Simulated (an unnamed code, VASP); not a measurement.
**Two plane-wave programs on Hf2S**

```xyz
6
Lattice="3.3743 0.0000 0.0000 -1.6871 2.9222 0.0000 0.0000 0.0000 11.7174" Properties=species:S:1:pos:R:3 pbc="T T T"
Hf    1.6871    0.9741   10.5435
Hf    0.0000    1.9481    4.6848
Hf    1.6871    0.9741    7.0327
Hf    0.0000    1.9481    1.1739
S     0.0000    0.0000    8.7881
S     0.0000    0.0000    2.9294
```

Alike in both runs: task single point; functional r2SCAN; k mesh 12 × 12 × 4; no spin polarisation.

```csv
,VASP,unnamed code
version,VASP 6.6.1,unnamed code
potentials or method,"VASP PAW PBE potentials, release 64 (Hf_pv, S)","scalar-relativistic, plane waves, PAW"
plane-wave cutoff (eV),520,500
occupations,"methfessel-paxton of order 1, width 0.02 eV","cold, width 0.02 eV"
valence electrons in the cell,52,116
```

|  | VASP | unnamed code | unnamed code less VASP |
| --- | --- | --- | --- |
| gap on the k mesh at the Fermi level (eV) | none | none | - |
| pressure (GPa) | 0.0 | 0.9 | +0.88 |
| traceless stress, the component that is largest in VASP (GPa) | -0.16 | -0.11 | +0.055 |
| rms of the force components (eV/Å) | 0.029 | 0.016 | -0.0130 |

VASP's potentials were made for PBE, not for r2SCAN. Atom by atom the forces differ by 0.013 eV/Å (rms over components). A gap of «none» marks a metal or a gap that the smearing closes. VASP's potentials hold 52 valence electrons a cell and the unnamed code's 116, so a difference there can come from the potentials and not from the codes.

Neither program's run includes spin-orbit coupling.

Cost of the runs:

|  | VASP | unnamed code |
| --- | --- | --- |
| wall time | not given | 85 s |
| run on | 1 core | 1 thread |
| processor | Intel Xeon 6975P-C (Granite Rapids) | Intel Xeon at 2.5 GHz (Skylake/Cascade Lake) |
| launch command | `mpirun -np 1 vasp_std > vasp.out` | `dft run input.yaml --threads 1 --pin off --max-ram 2560MiB --backend cpu --events-out ev --progress --plain --runs-dir out` |

Each run was timed once on a host shared with other jobs, which can slow it. A time includes anything else that the run computed. The unnamed code was a development build.
